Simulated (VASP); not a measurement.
# Al7FeAs8 (F-43m) in VASP: single point with PBEsol+U

Aim: the single point of Al7FeAs8 with PBEsol+U.

Everything below comes from runs of VASP 6.6.1. Logs are shortened: lines on timing, memory, paths and dates and some standing lists are left out, and cuts for length are marked.

## 1. The cell of the first run

Symmetry: F-43m, No. 216, cubic system. Conventional cell: a = 11.322 Å, b = 11.322 Å, c = 11.322 Å, α = 90.00°, β = 90.00°, γ = 90.00°. Within 3.2 Å of Fe (site symmetry -43m) lie 4 As at 2.44 Å. Al (site symmetry 2mm) has 4 As at 2.45 Å within 3.2 Å. Within 3.2 Å of Al (site symmetry -43m) lie 4 As at 2.45 Å. Within 3.2 Å of As (site symmetry 3m) lie 1 Fe at 2.44 Å and 3 Al at 2.45 Å. As (site symmetry 3m) has 4 Al at 2.45 Å within 3.2 Å.

## 2. Single point, PBEsol+U, collinear spin, ferromagnetic start

File INCAR:

```
  PREC = Accurate
  ENCUT = 600
  EDIFF = 1E-6
  ISMEAR = 0
  SIGMA = 0.05
  LREAL = False
  LASPH = True
  NELM = 200
  ALGO = Normal
  ISIF = 2
  LWAVE = False
  LCHARG = False
  ISPIN = 2
  MAGMOM = 5 0 0 0 0 0 0 0 0 0 0 0 0 0 0 0
  LORBIT = 11
  LMAXMIX = 4
  LDAU = True
  LDAUTYPE = 2
  LDAUL = 2 -1 -1
  LDAUU = 4 0 0
  LDAUJ = 0 0 0
  LDAUPRINT = 1
  GGA = PS
  NBANDS = 52
  GGA_COMPAT = False
```

File KPOINTS:

```
Automatic mesh
0
Gamma
  3 3 3
```

File POSCAR:

```
Al7FeAs8
1.0
    0.0000000000      5.6608000000      5.6608000000
    5.6608000000      0.0000000000      5.6608000000
    5.6608000000      5.6608000000      0.0000000000
Fe Al As
1 7 8
Direct
    0.0000000000      0.0000000000      0.0000000000
    0.0000138032      0.0000138032      0.4999861968
    0.0000138032      0.4999861968      0.0000138032
    0.0000138032      0.4999861968      0.4999861968
    0.4999861968      0.0000138032      0.0000138032
    0.4999861968      0.0000138032      0.4999861968
    0.4999861968      0.4999861968      0.0000138032
    0.5000000000      0.5000000000      0.5000000000
    0.1245877194      0.1245877194      0.1245877194
    0.1245877194      0.1245877194      0.6262368417
    0.1245877194      0.6262368417      0.1245877194
    0.1249956259      0.6250014580      0.6250014580
    0.6262368417      0.1245877194      0.1245877194
    0.6250014580      0.1249956259      0.6250014580
    0.6250014580      0.6250014580      0.1249956259
    0.6250014580      0.6250014580      0.6250014580
```

Potentials or basis: VASP PAW PBE potentials, release 64 (Fe, Al, As).

Run with:

```console
$ cat potpaw_PBE.64/Fe/POTCAR potpaw_PBE.64/Al/POTCAR potpaw_PBE.64/As/POTCAR > POTCAR
$ mpirun -np 1 vasp_std > vasp.out
```

OUTCAR:

```text
PREC = Accurate
   ENCUT = 600
   EDIFF = 1E-6
   ISMEAR = 0
   LREAL = False
   LASPH = True
   NELM = 200
   ISIF = 2
   ISPIN = 2
   LORBIT = 11
   GGA = PS

 ion  position               nearest neighbor table
   1  0.000  0.000  0.000-   9 2.44  10 2.44  11 2.44  13 2.44
   2  0.000  0.000  0.500-  12 2.45  14 2.45  10 2.45   9 2.45
   3  0.000  0.500  0.000-  12 2.45  15 2.45  11 2.45   9 2.45
   4  0.000  0.500  0.500-  12 2.45  16 2.45  10 2.45  11 2.45
   5  0.500  0.000  0.000-  14 2.45  15 2.45  13 2.45   9 2.45
   6  0.500  0.000  0.500-  14 2.45  16 2.45  10 2.45  13 2.45
[... 8 lines left out ...]
  15  0.625  0.625  0.125-   8 2.45   7 2.45   3 2.45   5 2.45
  16  0.625  0.625  0.625-   8 2.45   6 2.45   7 2.45   4 2.45

  LATTYP: Found a face centered cubic cell.
 ALAT       =    11.3216000000

  Lattice vectors:

 A1 = (   0.0000000000,   5.6608000000,   5.6608000000)
 A2 = (   5.6608000000,   0.0000000000,   5.6608000000)
 A3 = (   5.6608000000,   5.6608000000,   0.0000000000)

Analysis of symmetry for initial positions (statically):
=====================================================================
 Subroutine PRICEL returns:
 Original cell was already a primitive cell.

 Routine SETGRP: Setting up the symmetry group for a
 face centered cubic supercell.

 Subroutine GETGRP returns: Found 24 space group operations
 (whereof 24 operations were pure point group operations)
 out of a pool of 48 trial point group operations.

The static configuration has the point symmetry T_d .

Analysis of symmetry for dynamics (positions and initial velocities):
=====================================================================
 Subroutine PRICEL returns:
 Original cell was already a primitive cell.

 Routine SETGRP: Setting up the symmetry group for a
 face centered cubic supercell.

 Subroutine GETGRP returns: Found 24 space group operations
 (whereof 24 operations were pure point group operations)
 out of a pool of 48 trial point group operations.

The dynamic configuration has the point symmetry T_d .

Analysis of structural, dynamic, and magnetic symmetry:
=====================================================================
 Subroutine PRICEL returns:
 Original cell was already a primitive cell.

 Routine SETGRP: Setting up the symmetry group for a
 face centered cubic supercell.

 Subroutine GETGRP returns: Found 24 space group operations
 (whereof 24 operations were pure point group operations)
 out of a pool of 48 trial point group operations.

The overall configuration has the point symmetry T_d .

 Subroutine INISYM returns: Found 24 space group operations
 (whereof 24 operations are pure point group operations),
 and found     1 'primitive' translations

----------------------------------------------------------------------------------------

                                     Primitive cell

  volume of cell :     362.7968

  direct lattice vectors                    reciprocal lattice vectors
     0.000000000  5.660800000  5.660800000    -0.088326738  0.088326738  0.088326738
     5.660800000  0.000000000  5.660800000     0.088326738 -0.088326738  0.088326738
     5.660800000  5.660800000  0.000000000     0.088326738  0.088326738 -0.088326738

  length of vectors
     8.005580134  8.005580134  8.005580134     0.152986398  0.152986398  0.152986398

  position of ions in fractional coordinates (direct lattice)
     0.000000000  0.000000000  0.000000000
     0.000013803  0.000013803  0.499986197
     0.000013803  0.499986197  0.000013803
     0.000013803  0.499986197  0.499986197
     0.499986197  0.000013803  0.000013803
     0.499986197  0.000013803  0.499986197
[... 8 lines left out ...]
     0.625001458  0.625001458  0.124995626
     0.625001458  0.625001458  0.625001458

[... 97 lines left out ...]
   J (eV)           for each species LDAUJ =   0.0  0.0  0.0
   GGA     = PS    functional components
   LHFCALC =     F    Hartree Fock is set to
   AEXX    =    0.0000 exact exchange contribution
   IVDW    =     0    specifies the selected vdW correction
   LEPSILON=     F    determine dielectric tensor
   LRPA    =     F    only Hartree local field effects (RPA)
 spin polarized calculation
 Gauss-broadening in eV      SIGMA  =   0.05
  energy-cutoff  :      600.00
  volume of cell :      362.80
 maximum number of plane-waves:     12114
   NGX = 31   NGY = 31   NGZ = 31

atom =   1  type =  1  l = 2

 onsite density matrix

spin component  1

  0.9630 -0.0000  0.0000  0.0000  0.0000
 -0.0000  0.9630  0.0000 -0.0000 -0.0000
  0.0000  0.0000  0.9539  0.0000 -0.0000
  0.0000 -0.0000  0.0000  0.9630  0.0000
  0.0000 -0.0000 -0.0000  0.0000  0.9539

spin component  2

  0.3508  0.0000  0.0000 -0.0000 -0.0000
  0.0000  0.3508 -0.0000  0.0000  0.0000
  0.0000 -0.0000  0.0447  0.0000  0.0000
 -0.0000  0.0000  0.0000  0.3508  0.0000
 -0.0000  0.0000  0.0000  0.0000  0.0447

 occupancies and eigenvectors

  o =  0.0447  v =  0.0000  0.0000  0.0000  0.0000  0.0000  0.0000 -0.0000 -0.0370 -0.0000  0.9993      0.0000  0.0000  0.0000  0.0000  0.0000  0.0000  0.0000  0.0000  0.0000  0.0000
  o =  0.0447  v =  0.0000  0.0000  0.0000  0.0000  0.0000  0.0000 -0.0000  0.9993  0.0000  0.0370      0.0000  0.0000  0.0000  0.0000  0.0000  0.0000  0.0000  0.0000  0.0000  0.0000
  o =  0.3508  v =  0.0000  0.0000  0.0000  0.0000  0.0000  0.0000 -0.0498 -0.0000  0.9988 -0.0000      0.0000  0.0000  0.0000  0.0000  0.0000  0.0000  0.0000  0.0000  0.0000  0.0000
  o =  0.3508  v =  0.0000  0.0000  0.0000  0.0000  0.0000  1.0000  0.0000  0.0000  0.0000  0.0000      0.0000  0.0000  0.0000  0.0000  0.0000  0.0000  0.0000  0.0000  0.0000  0.0000
  o =  0.3508  v =  0.0000  0.0000  0.0000  0.0000  0.0000  0.0000  0.9988 -0.0000  0.0498  0.0000      0.0000  0.0000  0.0000  0.0000  0.0000  0.0000  0.0000  0.0000  0.0000  0.0000
  o =  0.9539  v =  0.0000  0.0000 -0.9973  0.0000 -0.0734  0.0000  0.0000  0.0000  0.0000  0.0000      0.0000  0.0000  0.0000  0.0000  0.0000  0.0000  0.0000  0.0000  0.0000  0.0000
  o =  0.9539  v =  0.0000  0.0000 -0.0734  0.0000  0.9973  0.0000  0.0000  0.0000  0.0000  0.0000      0.0000  0.0000  0.0000  0.0000  0.0000  0.0000  0.0000  0.0000  0.0000  0.0000
  o =  0.9630  v =  0.0000  0.9514  0.0000  0.3080 -0.0000  0.0000  0.0000  0.0000  0.0000  0.0000      0.0000  0.0000  0.0000  0.0000  0.0000  0.0000  0.0000  0.0000  0.0000  0.0000
  o =  0.9630  v =  1.0000  0.0000  0.0000  0.0000  0.0000  0.0000  0.0000  0.0000  0.0000  0.0000      0.0000  0.0000  0.0000  0.0000  0.0000  0.0000  0.0000  0.0000  0.0000  0.0000
  o =  0.9630  v =  0.0000 -0.3080  0.0000  0.9514 -0.0000  0.0000  0.0000  0.0000  0.0000  0.0000      0.0000  0.0000  0.0000  0.0000  0.0000  0.0000  0.0000  0.0000  0.0000  0.0000

 number of electron      68.9999999 magnetization       4.9698031

 Free energy of the ion-electron system (eV)
  ---------------------------------------------------
  ext. energy  EPLUGINS =         0.00000000
  ---------------------------------------------------
  free energy    TOTEN  =       -80.57595738 eV

  energy without entropy =      -80.57378622  energy(sigma->0) =      -80.57487180

 E-fermi :   4.0208     XC(G=0):  -9.2439

 val. band max:        3.9823765977   @ k =   0.0000   0.0000   0.0000
 cond. band min:       4.0874973060   @ k =   0.3333   0.3333   0.0000
 fundamental gap:      0.1051207083
 Fermi energy:         4.0208384798

 spin component 1

 k-point     1 :       0.0000    0.0000    0.0000
  band No.  band energies     occupation
      1      -8.2188      1.00000
      2      -6.8647      1.00000
      3      -6.8647      1.00000
      4      -6.8647      1.00000
      5      -6.7582      1.00000
      6      -6.3103      1.00000
[... 185 lines left out ...]
     45       7.6764      0.00000
     46       8.1057      0.00000
 Fermi energy:         4.0208384798

 spin component 2

 k-point     1 :       0.0000    0.0000    0.0000
  band No.  band energies     occupation
      1      -8.1413      1.00000
      2      -6.7649      1.00000
      3      -6.7649      1.00000
      4      -6.7649      1.00000
      5      -6.6460      1.00000
      6      -6.1927      1.00000
[... 185 lines left out ...]
     45       7.8709      0.00000
     46       8.1596      0.00000
 [bands above 46 left out]

------------------------ aborting loop because EDIFF is reached ----------------------------------------

  FORCE on cell =-STRESS in cart. coord.  units (eV):
  Direction    XX          YY          ZZ          XY          YZ          ZX
  --------------------------------------------------------------------------------------
  -------------------------------------------------------------------------------------
  Total        1.6163670      1.6163670      1.6163670     -0.0000000      0.0000000      0.0000000
  in kB        7.1381741      7.1381741      7.1381741     -0.0000000      0.0000000      0.0000000
  external PRESSURE =       7.1381741 kB  Pullay stress =       0.0000000 kB

 VOLUME and BASIS-vectors are now :
 -----------------------------------------------------------------------------
  energy-cutoff  :      600.00
  volume of cell :      362.80
      direct lattice vectors                 reciprocal lattice vectors
     0.000000000  5.660800000  5.660800000    -0.088326738  0.088326738  0.088326738
     5.660800000  0.000000000  5.660800000     0.088326738 -0.088326738  0.088326738
     5.660800000  5.660800000  0.000000000     0.088326738  0.088326738 -0.088326738

 POSITION                                       TOTAL-FORCE (eV/Angst)
 -----------------------------------------------------------------------------------
      0.00000      0.00000      0.00000        -0.000000      0.000000      0.000000
      2.83040      2.83040      0.00016        -0.000000      0.000000     -0.001477
      2.83040      0.00016      2.83040        -0.000000     -0.001477      0.000000
      5.66064      2.83040      2.83040         0.001477      0.000000      0.000000
      0.00016      2.83040      2.83040        -0.001477      0.000000      0.000000
      2.83040      5.66064      2.83040        -0.000000      0.001477      0.000000
[... 8 lines left out ...]
      4.24558      4.24558      7.07602         0.000335      0.000335     -0.000335
      7.07602      7.07602      7.07602        -0.000335     -0.000335     -0.000335
 -----------------------------------------------------------------------------------
    total drift:                                0.000001      0.000001      0.000001

  FREE ENERGIE OF THE ION-ELECTRON SYSTEM (eV)
  ---------------------------------------------------
  free  energy   TOTEN  =       -80.5759573831 eV

  energy  without entropy=      -80.5737862199  energy(sigma->0) =      -80.57487180

 total charge

# of ion       s       p       d       tot
------------------------------------------
    1        0.442   0.436   5.921   6.799
    2        0.403   0.366   0.000   0.769
    3        0.403   0.366   0.000   0.769
    4        0.403   0.366   0.000   0.769
    5        0.403   0.366   0.000   0.769
    6        0.403   0.366   0.000   0.769
[... 8 lines left out ...]
   15        1.196   1.684   0.024   2.904
   16        1.196   1.684   0.024   2.904
--------------------------------------------------
tot         12.853  16.387   6.119  35.360

 magnetization (x)

# of ion       s       p       d       tot
------------------------------------------
    1        0.036   0.109   3.652   3.797
    2        0.004   0.008   0.000   0.011
    3        0.004   0.008   0.000   0.011
    4        0.004   0.008   0.000   0.011
    5        0.004   0.008   0.000   0.011
    6        0.004   0.008   0.000   0.011
[... 8 lines left out ...]
   15        0.000   0.004   0.000   0.004
   16        0.000   0.004   0.000   0.004
--------------------------------------------------
tot          0.086   0.491   3.667   4.243
```

Run time: 7.5 min. Hardware: 1 thread of Intel Xeon 8481C, shared host; peak memory 0.83 GiB.

What came out:

- Free energy: -80.5760 eV
- Pressure: 0.7 GPa
- Largest force: 0.062 eV/Å
- Band gap on the k mesh: 0.11 eV (least direct gap 0.37 eV)
- Net moment: 4.97 μB per cell
- Site moments: Fe +3.80; Al +0.01, +0.00 (each value once); As +0.09, +0.00 (each value once) μB
- Valence electrons inside the program's atomic spheres: Fe 6.80; Al 0.77; As 2.89, 2.90 (each value once)

Forces in eV/Å, atoms in the order of the input:
```
Fe   0.000  0.000  0.000
Al   0.000  0.000 -0.001
Al   0.000 -0.001  0.000
Al   0.001  0.000  0.000
Al  -0.001  0.000  0.000
Al   0.000  0.001  0.000
Al   0.000  0.000  0.001
Al   0.000  0.000  0.000
As  -0.036 -0.036 -0.036
As   0.036  0.036 -0.036
As   0.036 -0.036  0.036
As   0.000  0.000  0.000
As  -0.036  0.036  0.036
As   0.000  0.000  0.000
As   0.000  0.000  0.000
As   0.000  0.000  0.000
```

Eigenvalues of the final occupation matrices:
```tsv
site	spin	trace	eigenvalues
site 1 d	1	4.80	0.95 0.95 0.96 0.96 0.96
site 1 d	2	1.14	0.04 0.04 0.35 0.35 0.35
```

Caveat: the PAW data sets were made with another functional, which shifts forces and pressure a little; an odd mesh through Γ misses points on the zone boundary, where band edges can lie; a cell with one magnetic atom can't hold antiferromagnetic order, which such compounds often take; the U is typed as a test and isn't derived for this compound.
